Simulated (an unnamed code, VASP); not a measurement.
**One calculation of Sn, two programs**

Contents of INCAR:

```
SYSTEM = Sn
ALGO     = Fast           ! electronic algorithm
EDIFF    = 1E-6           ! SCF threshold, eV
ENCUT    = 520            ! plane-wave cutoff, eV
ISIF     = 2              ! what is computed and relaxed
ISMEAR   = -1             ! smearing method
LASPH    = .TRUE.         ! aspherical terms in the spheres
LCHARG   = .TRUE.         ! write CHGCAR
LELF     = .TRUE.         ! ELF
LREAL    = .FALSE.        ! projectors in reciprocal space
LVHAR    = .TRUE.       
LWAVE    = .FALSE.        ! write WAVECAR
NBANDS   = 21             ! bands
NELM     = 100            ! most SCF steps
PREC     = Accurate       ! precision mode
SIGMA    = 0.05           ! smearing width, eV
```

Contents of KPOINTS:

```
k-points
0
G
  9 9 9
  0 0 0
```

File POSCAR:

```
Sn
1.0
   -2.9004039564      2.9004039564      1.5776871502
    2.9004039564     -2.9004039564      1.5776871502
    2.9004039564      2.9004039564     -1.5776871502
Sn
2
Direct
    0.0000000000      0.0000000000      0.0000000000
    0.7500000000      0.2500000000      0.5000000000
```

Contents of input.yaml:

```yaml
crystal:
  lattice:
    - [-2.9004039564, 2.9004039564, 1.5776871502]
    - [2.9004039564, -2.9004039564, 1.5776871502]
    - [2.9004039564, 2.9004039564, -1.5776871502]
  atoms:
    - { symbol: Sn, position: [0.0, 0.0, 0.0] }
    - { symbol: Sn, position: [0.75, 0.25, 0.5] }
hamiltonian:
  xc: lda
  pseudopotentials: { kind: paw }
kpoints:
  mp_grid: { grid: [9, 9, 9] }
scf:
  occupations: { method: fermi_dirac, width: 0.05 }
output:
  forces: true
  stress: true
  eigenvalues: true
```

Alike in both runs: task single point; functional LDA; k mesh 9 × 9 × 9; occupations fermi-dirac, width 0.05 eV; no spin polarisation.

```csv
,VASP,unnamed code
version,VASP 6.6.1,unnamed code
potentials or method,"VASP PAW LDA potentials, release 64 (Sn_d)",unnamed-code PAW
plane-wave cutoff (eV),520,420
valence electrons in the cell,28,28
```

The unnamed code gave:

| Item | Value |
| --- | --- |
| gap on the k mesh at the Fermi level (eV) | none |
| pressure (GPa) | -0.8 |
| traceless stress, the component that is largest in VASP (GPa) | -0.34 |

Question: What did VASP give for the same quantities?

Answer: gap on the k mesh at the Fermi level (eV): none; pressure (GPa): -0.8; traceless stress, the component that is largest in VASP (GPa): -0.36.

LDA's correlation is that of Perdew and Zunger in VASP and of Perdew and Wang (1992) in the unnamed code. A gap of «none» marks a metal or a gap that the smearing closes.

Time and hardware:

- unnamed code: 2.2 s of wall time on 2 threads of an Arm Neoverse V2, started by `dft run input.yaml --threads 2 --pin off --max-ram 5632MiB --backend cpu --events-out ev --progress --plain --runs-dir out`.

Each run was timed once on a host shared with other jobs, which can slow it. A run may also have computed things that aren't shown. The unnamed code was a development build.
